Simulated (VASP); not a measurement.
Input of a VASP 6.6.1 run:

File INCAR:

```
SYSTEM = Be2I3
ALGO = Normal
EDIFF = 1E-7
ENCUT = 520
GGA = PE
ISIF = 2
ISMEAR = 0
LASPH = .True.
LCHARG = .False.
LREAL = .False.
LWAVE = .False.
NBANDS = 20
NELM = 80
PREC = Accurate
SIGMA = 0.1
```

KPOINTS

```
k-points
0
Gamma
  6 6 10
  0 0 0
```

File POSCAR:

```
Be2I3
1.0
    6.6122512923      0.0000000000      0.0000000000
   -3.3061256462      5.7263775953      0.0000000000
    0.0000000000      0.0000000000      4.3266918005
Be I
2 3
Direct
    0.0000000000      0.0000000000      0.7496429461
    0.0000000000      0.0000000000      0.2503570539
    0.5000000000      0.0000000000      0.0000000000
    0.0000000000      0.5000000000      0.0000000000
    0.5000000000      0.5000000000      0.0000000000
```

Potentials or basis: VASP PAW PBE potentials, release 64 (Be, I).

Run with:

```bash
$ cat potpaw_PBE.64/Be/POTCAR potpaw_PBE.64/I/POTCAR > POTCAR
$ mpirun -np 1 vasp_std > vasp.out
```

(1) Estimate the band gap on the k mesh.

(2) What does it give for the pressure?

Results:

(1) zero (an odd number of electrons rules out a gap without spin polarisation).

(2) 0.0 GPa.

Caveat: spin-orbit coupling is left out, which moves the levels of the heavy elements; an odd number of electrons without spin polarisation forces a metal; a magnetic or distorted state may lie lower.

Timing: the PBE single point behind this (5 atoms in its input) took 46 s (wall time) on one MPI rank of Intel Xeon 6975P-C (Granite Rapids). The host was shared with other jobs.
